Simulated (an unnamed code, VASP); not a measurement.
# One calculation of LaSc3Tl, two programs

The input POSCAR:

```
LaSc3Tl
1.0
    4.9109140000      0.0000000000      0.0000000000
    0.0000000000      4.9109140000      0.0000000000
    0.0000000000      0.0000000000      4.9109140000
La Tl Sc
1 1 3
Direct
    0.0000000000      0.0000000000      0.0000000000
    0.5000000000      0.5000000000      0.5000000000
    0.0000000000      0.5000000000      0.5000000000
    0.5000000000      0.0000000000      0.5000000000
    0.5000000000      0.5000000000      0.0000000000
```

Contents of INCAR.step1:

```
PREC     = Accurate       # precision mode
ENCUT    = 400            # plane-wave cutoff, eV
EDIFF    = 1E-5           # SCF threshold, eV
ISMEAR   = -1             # smearing method
SIGMA    = 0.1            # smearing width, eV
LREAL    = F              # projectors in reciprocal space
LASPH    = T              # aspherical terms in the spheres
NELM     = 200            # most SCF steps
ALGO     = Normal         # electronic algorithm
ISIF     = 2              # what is computed and relaxed
LWAVE    = T              # write WAVECAR
LCHARG   = F              # write CHGCAR
GGA      = PE             # functional
NBANDS   = 36             # bands
GGA_COMPAT= F            
LMAXMIX  = 6              # l up to which the mixer works
```

Contents of INCAR.step2:

```
PREC     = Accurate       # precision mode
ENCUT    = 400            # plane-wave cutoff, eV
EDIFF    = 1E-6           # SCF threshold, eV
ISMEAR   = -1             # smearing method
SIGMA    = 0.1            # smearing width, eV
LREAL    = F              # projectors in reciprocal space
LASPH    = T              # aspherical terms in the spheres
NELM     = 200            # most SCF steps
ALGO     = Normal         # electronic algorithm
ISIF     = 2              # what is computed and relaxed
LWAVE    = F              # write WAVECAR
LCHARG   = F              # write CHGCAR
GGA      = PE             # functional
LHFCALC  = T              # exact exchange
HFSCREEN = 0.2079         # screening, 1/A
PRECFOCK = Normal       
ISTART   = 1            
NBANDS   = 36             # bands
GGA_COMPAT= F            
LMAXMIX  = 6              # l up to which the mixer works
```

The input KPOINTS:

```
Automatic mesh
0
Gamma
  2 2 2
```

Input for the unnamed code:

```yaml
crystal:
  lattice:
    - [4.910914, 0.0, 0.0]
    - [0.0, 4.910914, 0.0]
    - [0.0, 0.0, 4.910914]
  atoms:
    - { symbol: La, position: [0.0, 0.0, 0.0] }
    - { symbol: Tl, position: [0.5, 0.5, 0.5] }
    - { symbol: Sc, position: [0.0, 0.5, 0.5] }
    - { symbol: Sc, position: [0.5, 0.0, 0.5] }
    - { symbol: Sc, position: [0.5, 0.5, 0.0] }
kpoints:
  mp_grid: { grid: [2, 2, 2], shift: [0, 0, 0] }
magnetization:
  spin_polarized: false
scf:
  occupations: { method: fermi_dirac }
hamiltonian:
  pseudopotentials: { kind: paw }
  xc: hse06
basis:
  ecutwfc: 420
  fft_grid_basis: typed
output:
  forces: true
  stress: true
  eigenvalues: true
  bader: true
  populations: true
  elf: true
  write_potential: true
  volumetric_format: npy
  dos:
    e_range: [-12, 8]
    de: 0.05
    projected: { site_lists: { La: [La], Sc: [Sc], Tl: [Tl] } }
    method: { smearing: { sigma: 0.1, scheme: gaussian } }
```

Alike in both runs: task single point; functional HSE06; k mesh 2 × 2 × 2; no spin polarisation.

```csv
,VASP,unnamed code
version,VASP 6.6.1,unnamed code
potentials or method,"VASP PAW PBE potentials, release 64 (La, Tl_d, Sc_sv)",PAW plane waves
plane-wave cutoff (eV),400,420
occupations,"fermi-dirac, width 0.1 eV",fermi-dirac
valence electrons in the cell,57,57
```

|  | VASP | unnamed code | unnamed code less VASP |
| --- | --- | --- | --- |
| pressure (GPa) | 28.8 | 28.6 | -0.12 |

Both programs put the cell under a high pressure, so it lies far from rest at this level. The unnamed code's warnings: filled band counts differ across k points, stress exchange threshold loose, stress scf threshold loose.

The k mesh is coarse, so the values compare programs but aren't converged. Spin-orbit coupling is off throughout.
